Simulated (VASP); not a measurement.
Here is a VASP 6.6.1 calculation.

File INCAR:

```
SYSTEM = CuRu14
ALGO = Normal
EDIFF = 1E-6
ENCUT = 520
GGA = PE
GGA_COMPAT = .False.
ISIF = 2
ISMEAR = 1
LASPH = .True.
LCHARG = .False.
LREAL = .False.
LWAVE = .False.
NBANDS = 116
NELM = 120
PREC = Accurate
SIGMA = 0.1
```

File KPOINTS:

```
k-points
0
Gamma
  4 4 2
  0 0 0
```

Contents of POSCAR:

```
CuRu14
1.0
    5.4453429782      0.0000000590      0.0000000000
   -2.7226715400      4.7158053221      0.0000000000
    0.0000000000      0.0000000000      8.5740128100
Ru Cu
14 1
Direct
    0.1702852513      0.3304528369      0.1227549981
    0.3298346999      0.1705780588      0.8766444381
    0.1707653961      0.8316648372      0.1219613820
    0.3218679972      0.6523213634      0.3807038619
    0.1722188722      0.8445813089      0.6280077859
    0.3239009973      0.6550121426      0.8696894272
    0.6686801179      0.3295671173      0.1218719084
    0.8486499860      0.1792595960      0.3805965150
    0.6554765761      0.3274643368      0.6281974992
    0.8455866566      0.1769302945      0.8699537803
    0.6639876514      0.8368747941      0.1306326676
    0.8317883101      0.6675515228      0.3798113801
    0.6653591710      0.8371594323      0.6266575686
    0.8325365047      0.6677928798      0.8734286187
    0.3346339757      0.1658534377      0.3760471400
```

Potentials or basis: VASP PAW PBE potentials, release 64 (Ru_pv, Cu).

Run with:

```sh
$ cat potpaw_PBE.64/Ru_pv/POTCAR potpaw_PBE.64/Cu/POTCAR > POTCAR
$ mpirun -np 1 vasp_std > vasp.out
```

Q: What does it give for the pressure?

A: -6.7 GPa.

Q: Predict the band gap on the k mesh.

A: Zero (an odd number of electrons rules out a gap without spin polarisation).

Q: What does it give for the largest force?

A: 0.017 eV/Å.

Stress tensor (GPa, compression positive):
```
-5.93 -0.31 -0.51
-0.31 -6.28  0.28
-0.51  0.28 -7.79
```

Caveat: the k points lie up to 0.37 Å⁻¹ apart, too coarse for converged energies and pressures of a metal.

The PBE single point behind this (15 atoms in its input) took 27 min (wall time) on one MPI rank of Intel Xeon 8259CL. The host was shared with other jobs.
